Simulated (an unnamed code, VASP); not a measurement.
## One calculation of ZrO2, two programs

```
CELL_PARAMETERS angstrom
5.12760 0.00000 -0.02565
0.00000 5.21154 0.00000
-0.85748 0.00000 5.22561
ATOMIC_POSITIONS crystal
Zr 0.27716 0.04327 0.20948
Zr 0.72284 0.54327 0.29052
Zr 0.72284 0.95673 0.79052
Zr 0.27716 0.45673 0.70948
O 0.07006 0.33661 0.34123
O 0.92994 0.83661 0.15877
O 0.92994 0.66339 0.65877
O 0.07006 0.16339 0.84123
O 0.44863 0.75773 0.47954
O 0.55137 0.25773 0.02046
O 0.55137 0.24227 0.52046
O 0.44863 0.74227 0.97954
```

Alike in both runs: task single point; functional PBEsol; k mesh 4 × 4 × 4; occupations gaussian, width 0.02 eV; no spin polarisation.

|  | VASP | unnamed code |
| --- | --- | --- |
| version | VASP 6.6.1 | unnamed code |
| potentials or method | VASP PAW PBE potentials, release 64 (Zr_sv, O), cutoff 600 eV | scalar-relativistic, plane waves, PAW |
| valence electrons in the cell | 96 | 96 |

The unnamed code gave:

- gap on the k mesh at the Fermi level (eV): 3.60
- least direct gap on the mesh (eV): 3.68
- pressure (GPa): 0.0
- rms of the force components (eV/Å): 0.000

**Question.** Estimate VASP's values.

**Answer.** gap on the k mesh at the Fermi level (eV): 3.59; least direct gap on the mesh (eV): 3.67; pressure (GPa): 0.3; rms of the force components (eV/Å): 0.011.

VASP's potentials were made for PBE, not for PBEsol, and the unnamed code warns of the same on its side. Atom by atom the forces differ by 0.011 eV/Å (rms over components).

Time and hardware:

|  | VASP | unnamed code |
| --- | --- | --- |
| wall time | not given | 4.4 s |
| run on | 1 core | 8 threads |
| processor | AMD EPYC 7R43 (Zen 3) | Arm Neoverse N1 |
| launch command | `mpirun -np 1 vasp_std > vasp.out` | `dft run input.yaml --threads 8 --pin off --max-ram 20480MiB --backend cpu --events-out ev --progress --plain --runs-dir out` |

Each time is that of a single run on a shared host, so it is rough. A time includes anything else that the run computed. The unnamed code was a development build.
